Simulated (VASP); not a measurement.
Input of a VASP 6.6.1 run:

The input INCAR:

```
ALGO = Normal
EDIFF = 1E-7
EDIFFG = -0.04
ENCUT = 600
GGA = PE
GGA_COMPAT = F
IBRION = 2
ISIF = 3
ISMEAR = 0
LASPH = T
LCHARG = F
LMAXMIX = 6
LREAL = F
LWAVE = F
NELM = 200
NELMIN = 4
NSW = 90
PREC = Accurate
SIGMA = 0.1
```

Contents of KPOINTS:

```
k-points
0
Gamma
  6 6 4
```

Contents of POSCAR:

```
Tm3ZrO
1.0
    5.0416374000      0.0000000000      0.0000000000
   -2.5208187000      4.3661860700      0.0000000000
    0.0000000000      0.0000000000      4.7342292200
Tm Zr O
3 1 1
Direct
    0.5000000000      0.0000000000      0.5000000000
    0.0000000000      0.5000000000      0.5000000000
    0.5000000000      0.5000000000      0.5000000000
    0.0000000000      0.0000000000      0.5000000000
    0.0000000000      0.0000000000      0.0000000000
```

Potentials or basis: VASP PAW PBE potentials, release 64 (Tm_3, Zr_sv, O), 4f in core.

Command:

```sh
$ cat potpaw_PBE.64/Tm_3/POTCAR potpaw_PBE.64/Zr_sv/POTCAR potpaw_PBE.64/O/POTCAR > POTCAR
$ mpirun -np 1 vasp_std > vasp.out
```

Question: Predict the band gap on the k mesh.

Answer: Zero (an odd number of electrons rules out a gap without spin polarisation).

Question: Estimate the relaxed cell.

Answer: a = 6.649 Å, b = 6.649 Å, c = 3.933 Å, α = 90.00°, β = 90.00°, γ = 120.00°.

Question: Estimate the space group after relaxing (to 0.1 Å).

Answer: P6/mmm (No. 191).

Question: Predict the relaxed volume.

Answer: 30.11 Å³/atom.

Step by step:
| step | energy change (eV) | largest force (eV/Å) | pressure (GPa) | volume (Å³) |
| --- | --- | --- | --- | --- |
| 1 | 0.0000 | 0.0000 | 38.22 | 104.21 |
| 2 | -11.0632 | 0.0000 | -8.58 | 186.20 |
| 3 | -11.2588 | 0.0000 | -4.76 | 165.08 |
| 4 | -11.3392 | 0.0000 | -6.08 | 170.82 |
| 5 | -11.6748 | 0.0000 | 4.65 | 147.83 |
| 6 | -12.1533 | 0.0000 | -1.74 | 156.78 |
| 7 | -12.1539 | 0.0000 | -1.60 | 156.50 |
| 8 | -12.1953 | 0.0000 | 0.08 | 150.57 |

Caveat: the volume moved by over 15 % at a fixed basis, so the end points are rough; spin-orbit coupling is left out, which moves the levels of the heavy elements; the 4f electrons are frozen in the core, so they carry no moment and show no levels; the run has no spin polarisation. Spin polarisation is off, so any magnetic state and its effect on volume and gap are missing.

The PBE cell relaxation behind this (5 atoms in its input) needed 10 min on one MPI rank of Intel Xeon Platinum 8175M (Skylake/Cascade Lake). The host was shared with other jobs.
